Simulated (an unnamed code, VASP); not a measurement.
**P: VASP beside the unnamed code**

INCAR

```
  PREC = Accurate
  ENCUT = 600
  EDIFF = 1E-7
  ISMEAR = 0
  SIGMA = 0.1
  LREAL = F
  LASPH = T
  NELM = 80
  ALGO = Normal
  ISIF = 3
  LWAVE = F
  LCHARG = F
  GGA = PE
  IBRION = 2
  NSW = 70
  EDIFFG = -0.005
```

KPOINTS

```
Automatic mesh
0
Gamma
  18 18 18
```

Contents of POSCAR:

```
P
1.0
   -1.7067091301      2.4241684268      1.7201900328
    1.7067091301     -2.4241684268      1.7201900328
    1.7067091301      2.4241684268     -1.7201900328
P
2
Direct
    0.7744344120      0.0244344120      0.7500000000
    0.2255655880      0.9755655880      0.2500000000
```

Input for the unnamed code:

```yaml
crystal:
  lattice:
    - [-1.7067091301, 2.4241684268, 1.7201900328]
    - [1.7067091301, -2.4241684268, 1.7201900328]
    - [1.7067091301, 2.4241684268, -1.7201900328]
  atoms:
    - { symbol: P, position: [0.774434412, 0.024434412, 0.75] }
    - { symbol: P, position: [0.225565588, 0.975565588, 0.25] }
basis:
  ecutwfc: 420
kpoints:
  mp_grid: { grid: [18, 18, 18] }
hamiltonian:
  xc: pbe
scf:
  occupations: { method: gaussian, width: 0.1 }
output:
  forces: true
  stress: true
  eigenvalues: true
relax:
  adjacent_minimum: "off"
  f_tol: 0.005
  max_steps: 50
  cell: { stress_tol: 0.05 }
```

Alike in both runs: task relaxation of cell and atoms; functional PBE; k mesh 18 × 18 × 18; occupations gaussian, width 0.1 eV; no spin polarisation.

|  | VASP | unnamed code |
| --- | --- | --- |
| version | VASP 6.6.1 | unnamed code |
| potentials or method | VASP PAW PBE potentials, release 64 (P) | scalar-relativistic, plane waves, PAW |
| plane-wave cutoff (eV) | 600 | 420 |
| valence electrons in the cell | 10 | 10 |

|  | VASP | unnamed code | unnamed code less VASP |
| --- | --- | --- | --- |
| gap on the k mesh at the Fermi level, each at its own relaxed structure (eV) | none | none | - |
| relaxed volume (Å³/atom) | 16.03 | 16.01 | -0.021 |
| relaxed length of the cell vector where the two differ most in proportion (Å) | 3.569 | 3.568 | -0.0019 |

A gap of «none» marks a metal or a gap that the smearing closes.

Cost of the runs:

- unnamed code: 99 s of wall time on 1 thread of an Intel Xeon Platinum 8488C (Sapphire Rapids), started by `dft run input.yaml --threads 1 --pin off --max-ram 2560MiB --backend cpu --events-out ev --progress --plain --runs-dir out`.

Each run was timed once on a host shared with other jobs, which can slow it. The unnamed code's time covers its whole relaxation, of 11 steps. The unnamed code was a development build.
